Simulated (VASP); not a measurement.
# C (P2_1) in VASP: a series of runs

C is run at these levels: PBE; tasks: single point.

Everything below comes from runs of VASP 6.6.1. Logs are shortened: lines on timing, memory, paths and dates and some standing lists are left out, and cuts for length are marked.

### Step 1. The cell of the first run

Symmetry: P2_1, No. 4, monoclinic system. The conventional cell has a = 2.518 Å, b = 8.305 Å, c = 2.518 Å, α = 90.00°, β = 120.00°, γ = 90.00°. C (site symmetry 1) has 4 C at 1.53 to 1.56 Å within 2.0 Å. Within 2.0 Å of C (site symmetry 1) lie 4 C at 1.52 to 1.56 Å. C (site symmetry 1) has 4 C at 1.53 to 1.58 Å within 2.0 Å. C (site symmetry 1) has 4 C at 1.52 to 1.58 Å within 2.0 Å.

### Step 2. Single point, PBE (atoms displaced along several vibrational modes)

INCAR reads:

```
PREC = Accurate
ENCUT = 520
EDIFF = 1E-7
ISMEAR = 0
SIGMA = 0.05
LREAL = False
LASPH = True
NELM = 60
ALGO = Normal
ISIF = 2
LWAVE = False
LCHARG = False
GGA = PE
NBANDS = 26
```

KPOINTS reads:

```
Automatic mesh
0
Gamma
  12 12 4
```

POSCAR reads:

```
C
1.0
    2.5180642186      0.0000000000      0.0000000000
   -1.2590321093      2.1807075817      0.0000000000
    0.0000000000      0.0000000000      8.3046919353
C
8
Direct
   -0.0450237251     -0.0531937436      0.0929732494
    0.0450237251      0.0531937436      0.5929732494
    0.0450237251      0.0531937436      0.4070267506
   -0.0450237251     -0.0531937436      0.9070267506
    0.2964647643      0.6231079162      0.1555299995
    0.7035352357      0.3768920838      0.6555299995
    0.3702019024      0.7102254172      0.3444700005
    0.6297980976      0.2897745828      0.8444700005
```

Potentials or basis: VASP PAW PBE potentials, release 64 (C).

Started as:

```sh
$ cat potpaw_PBE.64/C/POTCAR > POTCAR
$ mpirun -np 1 vasp_std > vasp.out
```

OUTCAR:

```text
PREC = Accurate
   ENCUT = 520
   EDIFF = 1E-7
   ISMEAR = 0
   LREAL = False
   LASPH = True
   NELM = 60
   ISIF = 2
   GGA = PE

 ion  position               nearest neighbor table
   1  0.955  0.947  0.093-   5 1.53   5 1.54   4 1.54   5 1.56
   2  0.045  0.053  0.593-   6 1.53   6 1.54   3 1.54   6 1.56
   3  0.045  0.053  0.407-   7 1.52   2 1.54   7 1.55   7 1.56
   4  0.955  0.947  0.907-   8 1.52   1 1.54   8 1.55   8 1.56
   5  0.296  0.623  0.156-   1 1.53   1 1.54   1 1.56   7 1.58
   6  0.704  0.377  0.656-   2 1.53   2 1.54   2 1.56   8 1.58
   7  0.370  0.710  0.344-   3 1.52   3 1.55   3 1.56   5 1.58
   8  0.630  0.290  0.844-   4 1.52   4 1.55   4 1.56   6 1.58

  LATTYP: Found a hexagonal cell.
 ALAT       =     2.5180642186
 C/A-ratio  =     3.2980461237

  Lattice vectors:

 A1 = (   2.5180642186,   0.0000000000,   0.0000000000)
 A2 = (  -1.2590321093,   2.1807075817,   0.0000000000)
 A3 = (   0.0000000000,   0.0000000000,   8.3046919353)

Analysis of symmetry for initial positions (statically):
=====================================================================
 Subroutine PRICEL returns:
 Original cell was already a primitive cell.

 Routine SETGRP: Setting up the symmetry group for a
 hexagonal supercell.

 Subroutine GETGRP returns: Found  2 space group operations
 (whereof  1 operations were pure point group operations)
 out of a pool of 24 trial point group operations.

The static configuration has the point symmetry C_1 .
 The point group associated with its full space group is C_2 .

Analysis of symmetry for dynamics (positions and initial velocities):
=====================================================================
 Subroutine PRICEL returns:
 Original cell was already a primitive cell.

 Routine SETGRP: Setting up the symmetry group for a
 hexagonal supercell.

 Subroutine GETGRP returns: Found  2 space group operations
 (whereof  1 operations were pure point group operations)
 out of a pool of 24 trial point group operations.

The dynamic configuration has the point symmetry C_1 .
 The point group associated with its full space group is C_2 .

 Subroutine INISYM returns: Found  2 space group operations
 (whereof  1 operations are pure point group operations),
 and found     1 'primitive' translations

----------------------------------------------------------------------------------------

                                     Primitive cell

  volume of cell :      45.6024

  direct lattice vectors                    reciprocal lattice vectors
     2.518064219  0.000000000  0.000000000     0.397130459  0.229283378  0.000000000
    -1.259032109  2.180707582  0.000000000     0.000000000  0.458566755  0.000000000
     0.000000000  0.000000000  8.304691935     0.000000000  0.000000000  0.120413859

  length of vectors
     2.518064219  2.518064219  8.304691935     0.458566755  0.458566755  0.120413859

  position of ions in fractional coordinates (direct lattice)
     0.954976275  0.946806256  0.092973249
     0.045023725  0.053193744  0.592973249
     0.045023725  0.053193744  0.407026751
     0.954976275  0.946806256  0.907026751
     0.296464764  0.623107916  0.155529999
     0.703535236  0.376892084  0.655529999
     0.370201902  0.710225417  0.344470001
     0.629798098  0.289774583  0.844470001

  ion indices of the primitive-cell ions
   primitive index   ion index
                 1           1
                 2           2
                 3           3
                 4           4
                 5           5
                 6           6
                 7           7
                 8           8

----------------------------------------------------------------------------------------

 KPOINTS: Automatic mesh

Automatic generation of k-mesh.
 Grid dimensions read from file:
 generate k-points for:   12   12    4

 Generating k-lattice:

  Cartesian coordinates                     Fractional coordinates (reciprocal lattice)
     0.033094205  0.019106948  0.000000000     0.083333333  0.000000000  0.000000000
     0.000000000  0.038213896  0.000000000     0.000000000  0.083333333  0.000000000
     0.000000000  0.000000000  0.030103465     0.000000000  0.000000000  0.250000000

  Length of vectors
     0.038213896  0.038213896  0.030103465

  Shift w.r.t. Gamma in fractional coordinates (k-lattice)
     0.000000000  0.000000000  0.000000000

 Subroutine IBZKPT returns following result:
 ===========================================

 Found    222 irreducible k-points:

 Following reciprocal coordinates:
            Coordinates               Weight
  0.000000  0.000000  0.000000      1.000000
  0.083333 -0.000000  0.000000      2.000000
  0.000000  0.083333  0.000000      2.000000
 -0.083333  0.083333  0.000000      2.000000
  0.166667 -0.000000  0.000000      2.000000
  0.000000  0.166667  0.000000      2.000000
[... 16 lines left out ...]
  0.166667  0.083333  0.000000      2.000000
[... 83 lines left out ...]
[... 18 lines left out ...]
     25      17.9556      0.00000
     26      18.3623      0.00000

 k-point     2 :       0.0833   -0.0000    0.0000
  band No.  band energies     occupation
      1     -11.5930      2.00000
      2      -9.9651      2.00000
      3      -9.8476      2.00000
      4      -5.9773      2.00000
      5      -3.4790      2.00000
      6       3.0384      2.00000
[... 18 lines left out ...]
     25      18.4343      0.00000
     26      18.8769      0.00000

 k-point     3 :       0.0000    0.0833    0.0000
  band No.  band energies     occupation
      1     -11.5930      2.00000
      2      -9.9651      2.00000
      3      -9.8476      2.00000
      4      -5.9773      2.00000
      5      -3.4789      2.00000
      6       3.0385      2.00000
[... 18 lines left out ...]
     25      18.4252      0.00000
     26      18.8695      0.00000

 k-point     4 :      -0.0833    0.0833    0.0000
  band No.  band energies     occupation
      1     -11.5930      2.00000
      2      -9.9651      2.00000
      3      -9.8476      2.00000
      4      -5.9772      2.00000
      5      -3.4792      2.00000
      6       3.0385      2.00000
[... 18 lines left out ...]
     25      18.4589      0.00000
     26      18.9012      0.00000

 k-point     5 :       0.1667   -0.0000    0.0000
  band No.  band energies     occupation
      1     -11.0810      2.00000
      2      -9.4614      2.00000
      3      -9.3459      2.00000
      4      -5.5209      2.00000
      5      -3.0155      2.00000
      6       3.2082      2.00000
[... 18 lines left out ...]
     25      19.2405      0.00000
     26      20.1443      0.00000

 k-point     6 :       0.0000    0.1667    0.0000
  band No.  band energies     occupation
      1     -11.0810      2.00000
      2      -9.4614      2.00000
      3      -9.3458      2.00000
      4      -5.5211      2.00000
      5      -3.0151      2.00000
      6       3.2079      2.00000
[... 427 lines left out ...]
 k-point    21 :      -0.0833    0.1667    0.0000
  band No.  band energies     occupation
      1     -11.2513      2.00000
      2      -9.6289      2.00000
      3      -9.5128      2.00000
      4      -5.6726      2.00000
      5      -3.1679      2.00000
      6       3.1751      2.00000
[... 18 lines left out ...]
     25      19.0975      0.00000
     26      19.2748      0.00000

 k-point    22 :      -0.1667    0.0833    0.0000
  band No.  band energies     occupation
      1     -11.2513      2.00000
      2      -9.6289      2.00000
      3      -9.5128      2.00000
      4      -5.6725      2.00000
      5      -3.1682      2.00000
      6       3.1750      2.00000
[... 18 lines left out ...]
     25      19.1094      0.00000
     26      19.2187      0.00000

 k-point    23 :       0.1667    0.0833    0.0000
  band No.  band energies     occupation
      1     -10.5722      2.00000
      2      -8.9613      2.00000
      3      -8.8481      2.00000
      4      -5.0685      2.00000
      5      -2.5758      2.00000
      6       2.7427      2.00000
[... 18 lines left out ...]
     25      19.7993      0.00000
     26      20.6839      0.00000

 k-point    24 :      -0.0833    0.2500    0.0000
  band No.  band energies     occupation
      1     -10.5722      2.00000
      2      -8.9613      2.00000
      3      -8.8483      2.00000
      4      -5.0683      2.00000
      5      -2.5768      2.00000
      6       2.7482      2.00000
[... 18 lines left out ...]
     25      19.6418      0.00000
     26      20.5353      0.00000

 [... further k-points ...]

------------------------ aborting loop because EDIFF is reached ----------------------------------------

  FORCE on cell =-STRESS in cart. coord.  units (eV):
  Direction    XX          YY          ZZ          XY          YZ          ZX
  --------------------------------------------------------------------------------------
  -------------------------------------------------------------------------------------
  Total        0.3378960     -0.0731035      0.3977334     -0.1928373      0.0000000      0.0000000
  in kB       11.8715087     -2.5683910     13.9738112     -6.7750711      0.0000000      0.0000000
  external PRESSURE =       7.7589763 kB  Pullay stress =       0.0000000 kB

 VOLUME and BASIS-vectors are now :
 -----------------------------------------------------------------------------
  energy-cutoff  :      520.00
  volume of cell :       45.60
      direct lattice vectors                 reciprocal lattice vectors
     2.518064219  0.000000000  0.000000000     0.397130459  0.229283378  0.000000000
    -1.259032109  2.180707582  0.000000000     0.000000000  0.458566755  0.000000000
     0.000000000  0.000000000  8.304691935     0.000000000  0.000000000  0.120413859

 POSITION                                       TOTAL-FORCE (eV/Angst)
 -----------------------------------------------------------------------------------
      1.21263      2.06471      0.77211         0.346748      0.753784      0.002075
      0.04640      0.11600      4.92446        -0.346748     -0.753784      0.002075
      0.04640      0.11600      3.38023        -0.283319     -0.820757     -0.000449
      1.21263      2.06471      7.53258         0.283319      0.820757     -0.000449
     -0.03800      1.35882      1.29163         0.207776      0.672116      0.028359
      1.29703      0.82189      5.44397        -0.207776     -0.672116      0.028359
      0.03800      1.54879      2.86072        -0.293845     -0.581787     -0.029985
      1.22104      0.63191      7.01306         0.293845      0.581787     -0.029985
 -----------------------------------------------------------------------------------
    total drift:                                0.000000      0.000000     -0.000081

  FREE ENERGIE OF THE ION-ELECTRON SYSTEM (eV)
  ---------------------------------------------------
  free  energy   TOTEN  =       -72.3200661927 eV

  energy  without entropy=      -72.3200661927  energy(sigma->0) =      -72.32006619
```

It took 98 s on 1 thread of Intel Xeon 6975P-C (Granite Rapids), shared host; peak memory 0.28 GiB.

What came out:

```
Free energy            : -72.3201 eV
Pressure               : 0.8 GPa
Largest force          : 0.868 eV/Å
Band gap on the k mesh : 4.51 eV (least direct gap 5.32 eV)
```

Forces on the atoms (eV/Å):
```
C    0.347  0.754  0.002
C   -0.347 -0.754  0.002
C   -0.283 -0.821  0.000
C    0.283  0.821  0.000
C    0.208  0.672  0.028
C   -0.208 -0.672  0.028
C   -0.294 -0.582 -0.030
C    0.294  0.582 -0.030
```

Caveat: the cell differs from its parent crystal (atoms displaced along several vibrational modes). A k mesh can miss the band edges.

### Step 3. Single point, PBE (atoms displaced along several vibrational modes)

INCAR reads:

```
SYSTEM = C
PREC = Accurate
ENCUT = 600
EDIFF = 1E-6
ISMEAR = 0
SIGMA = 0.05
LREAL = .FALSE.
LASPH = .TRUE.
NELM = 120
ALGO = Normal
ISIF = 2
LWAVE = .FALSE.
LCHARG = .FALSE.
GGA = PE
NBANDS = 26
GGA_COMPAT = .FALSE.
```

KPOINTS reads:

```
regular mesh
0
G
  12 12 4
  0 0 0
```

POSCAR reads:

```
C
1.0
    2.5180642186      0.0000000000      0.0000000000
   -1.2590321093      2.1807075817      0.0000000000
    0.0000000000      0.0000000000      8.3046919353
C
8
Direct
   -0.0513865077     -0.0106387487      0.0929732494
    0.0513865077      0.0106387487      0.5929732494
    0.0513865077      0.0106387487      0.4070267506
   -0.0513865077     -0.0106387487      0.9070267506
    0.2912544738      0.6579549166      0.1555299995
    0.7087455262      0.3420450834      0.6555299995
    0.3754121929      0.6753784168      0.3444700005
    0.6245878071      0.3246215832      0.8444700005
```

Potentials or basis: VASP PAW PBE potentials, release 64 (C).

Started as:

```sh
$ cat potpaw_PBE.64/C/POTCAR > POTCAR
$ mpirun -np 1 vasp_std > vasp.out
```

Wall time 4.2 min (1 thread of Oxide Virtual Turin-like, shared host); peak memory 0.29 GiB.

Results (log left out):

| Item | Value |
| --- | --- |
| Free energy | -72.3747 eV |
| Pressure | 0.1 GPa |
| Largest force | 0.828 eV/Å |
| Band gap on the k mesh | 4.51 eV (least direct gap 5.32 eV) |

Forces on the atoms (eV/Å):
```
C    0.804  0.196  0.000
C   -0.804 -0.196  0.000
C   -0.772 -0.119 -0.002
C    0.772  0.119 -0.002
C    0.607  0.074  0.028
C   -0.607 -0.074  0.028
C   -0.650 -0.178 -0.026
C    0.650  0.178 -0.026
```

Stress tensor (GPa, compression positive):
```
-1.00 -0.35  0.00
-0.35  0.64  0.00
 0.00  0.00  0.66
```

Levels at points of the mesh, in eV from the valence-band top:
```
           k point  band 13  band 14  band 15  band 16  band 17  band 18  band 19  band 20
(0.00, 0.00, 0.00)    -1.47    -0.09    -0.06     0.00     5.32     5.34     5.43     7.08
(0.50, 0.00, 0.00)    -4.83    -4.45    -3.53    -2.95     4.61     5.19     6.01     6.23
(0.00, 0.50, 0.00)    -4.79    -4.62    -3.50    -3.02     4.75     5.58     5.90     6.18
(0.50, 0.50, 0.00)    -4.82    -4.51    -3.52    -2.97     4.67     5.31     6.04     6.19
(0.00, 0.00, 0.50)    -0.65    -0.65    -0.61    -0.61     6.05     6.05     6.07     6.07
(0.50, 0.00, 0.50)    -4.56    -4.56    -3.62    -3.62     4.93     4.93     6.52     6.52
(0.00, 0.50, 0.50)    -4.69    -4.69    -3.62    -3.62     5.08     5.08     6.97     6.97
(0.50, 0.50, 0.50)    -4.61    -4.61    -3.62    -3.62     4.99     4.99     6.67     6.67
```

Caveat: the cell differs from its parent crystal (atoms displaced along several vibrational modes).

### Step 4. Single point, PBE (atoms displaced along several vibrational modes)

INCAR reads:

```
ALGO = Normal
EDIFF = 1E-6
ENCUT = 600
GGA = PE
GGA_COMPAT = F
ISIF = 2
ISMEAR = 0
LASPH = T
LCHARG = T
LELF = T
LREAL = F
LVHAR = T
LWAVE = F
NBANDS = 26
NELM = 120
PREC = Accurate
SIGMA = 0.05
```

KPOINTS reads:

```
k-points
0
Gamma
  12 12 4
```

POSCAR reads:

```
C
1.0
    2.5180642186      0.0000000000      0.0000000000
   -1.2590321093      2.1807075817      0.0000000000
    0.0000000000      0.0000000000      8.3046919353
C
8
Direct
   -0.0634505784     -0.0531937436      0.0929732494
    0.0634505784      0.0531937436      0.5929732494
    0.0634505784      0.0531937436      0.4070267506
   -0.0634505784     -0.0531937436      0.9070267506
    0.2813755705      0.6231079162      0.1555299995
    0.7186244295      0.3768920838      0.6555299995
    0.3852910962      0.7102254172      0.3444700005
    0.6147089038      0.2897745828      0.8444700005
```

Started as:

```sh
$ cat potpaw_PBE.64/C/POTCAR > POTCAR
$ mpirun -np 1 vasp_std > vasp.out
```

It took 6.6 min on 1 thread of Oxide Virtual Turin-like, shared host; peak memory 0.29 GiB.

It converged, with:

```
Free energy            : -72.1935 eV
Pressure               : 0.2 GPa
Largest force          : 1.041 eV/Å
Band gap on the k mesh : 4.48 eV (least direct gap 5.32 eV)
```

Forces in eV/Å, atoms in the order of the input:
```
C    0.695  0.775  0.000
C   -0.695 -0.775  0.000
C   -0.568 -0.803 -0.003
C    0.568  0.803 -0.003
C    0.415  0.646  0.034
C   -0.415 -0.646  0.034
C   -0.587 -0.607 -0.031
C    0.587  0.607 -0.031
```

Stress tensor (GPa, compression positive):
```
 0.01 -1.36  0.00
-1.36 -0.57  0.00
 0.00  0.00  1.16
```

Levels at points of the mesh, in eV from the valence-band top:
```
           k point  band 14  band 15  band 16  band 17  band 18  band 19
(0.00, 0.00, 0.00)    -0.15    -0.01     0.00     5.32     5.35     5.39
(0.50, 0.00, 0.00)    -4.36    -3.47    -2.96     4.60     5.03     6.01
(0.00, 0.50, 0.00)    -4.44    -3.46    -3.00     4.67     5.17     6.05
(0.50, 0.50, 0.00)    -4.62    -3.43    -3.08     4.83     5.58     5.80
(0.00, 0.00, 0.50)    -0.66    -0.61    -0.61     6.03     6.03     6.06
(0.50, 0.00, 0.50)    -4.51    -3.63    -3.63     4.92     4.92     6.33
(0.00, 0.50, 0.50)    -4.57    -3.62    -3.62     4.99     4.99     6.49
(0.50, 0.50, 0.50)    -4.69    -3.62    -3.62     5.14     5.14     6.95
```

Caveat: the cell differs from its parent crystal (atoms displaced along several vibrational modes); forces of over 1 eV/Å act on the atoms, so gaps and moduli don't describe the material at rest. A k mesh can miss the band edges.

### Step 5. Summary

```csv
cell,cutoff (eV),gap on the mesh (eV),pressure (GPa),largest force (eV/Å)
"as given, atomic positions A",520,4.51,0.8,0.87
"as given, atomic positions B",600,4.51,0.1,0.83
"as given, atomic positions C",600,4.48,0.2,1.04
```

Alike in all rows: task single point; level PBE; potentials or basis VASP PAW PBE potentials, release 64 (C); no spin polarisation; k mesh 12 × 12 × 4; smearing gaussian 0.05 eV.

Caveats: forces of over 1 eV/Å act on the atoms, so gaps and moduli don't describe the material at rest (at least some runs).

Absolute energies hang on the potentials; compare differences alone.
